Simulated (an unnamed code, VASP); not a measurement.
# BiTe in VASP and in the unnamed code

File POSCAR:

```
BiTe
1.0
    2.3355660306      1.3484396765      3.5131673790
   -2.3355660306      1.3484396765      3.5131673790
    0.0000000000     -2.6968793530      3.5131673789
Bi Te
1 1
Direct
    0.5000000000      0.5000000000      0.5000000000
    0.0000000000      0.0000000000      0.0000000000
```

Contents of INCAR.step1:

```
SYSTEM = BiTe
PREC = Accurate
ENCUT = 520
ISMEAR = 0
SIGMA = 0.15
LREAL = .False.
LASPH = .True.
NELM = 60
NBANDS = 18
GGA = PE
ALGO = Normal
EDIFF = 1E-4
LWAVE = .True.
LCHARG = .False.
```

File INCAR.step2:

```
SYSTEM = BiTe
PREC = Accurate
ENCUT = 520
EDIFF = 1E-6
ISMEAR = 0
SIGMA = 0.15
LREAL = .False.
LASPH = .True.
NELM = 60
ALGO = Normal
ISIF = 2
LWAVE = .False.
LCHARG = .False.
METAGGA = R2SCAN
LMIXTAU = .True.
NBANDS = 18
ISTART = 1
```

Contents of KPOINTS:

```
Automatic mesh
0
Gamma
  18 18 18
  0 0 0
```

Input for the unnamed code:

```yaml
crystal:
  lattice:
    - [2.3355660306, 1.3484396765, 3.513167379]
    - [-2.3355660306, 1.3484396765, 3.513167379]
    - [0.0, -2.696879353, 3.5131673789]
  atoms:
    - { symbol: Bi, position: [0.5, 0.5, 0.5] }
    - { symbol: Te, position: [0.0, 0.0, 0.0] }
basis:
  ecutwfc: 500
kpoints:
  mp_grid: { grid: [18, 18, 18] }
hamiltonian:
  xc: r2scan
scf:
  occupations: { method: gaussian, width: 0.15 }
output:
  forces: true
  stress: true
  eigenvalues: true
  write_density: true
  write_potential: true
  elf: true
  volumetric_format: npy
```

Alike in both runs: task single point; functional r2SCAN; k mesh 18 × 18 × 18; occupations gaussian, width 0.15 eV; no spin polarisation.

```csv
,VASP,unnamed code
version,VASP 6.6.1,unnamed code
potentials or method,"VASP PAW PBE potentials, release 64 (Bi_d, Te)","scalar-relativistic, plane waves, PAW"
plane-wave cutoff (eV),520,500
valence electrons in the cell,21,31
```

```tsv
	VASP	unnamed code	unnamed code less VASP
gap on the k mesh at the Fermi level (eV)	none	none	-
pressure (GPa)	0.8	0.8	+0.03
traceless stress, the component that is largest in VASP (GPa)	-0.21	-0.21	-0.005
```

VASP's potentials were made for PBE, not for r2SCAN. A gap of «none» marks a metal or a gap that the smearing closes. VASP's potentials hold 21 valence electrons a cell and the unnamed code's 31, so a difference there can come from the potentials and not from the codes.

Neither program's run includes spin-orbit coupling.

Cost of the runs:

- unnamed code: 150 s of wall time on 1 thread of an Intel Xeon Platinum 8375C (Ice Lake), started by `dft run input.yaml --threads 1 --pin off --max-ram 2560MiB --backend cpu --events-out ev --progress --plain --runs-dir out`.

Each time is that of a single run on a shared host, so it is rough. A run may also have computed things that aren't shown. The unnamed code was a development build. These times show the scale of the cost.
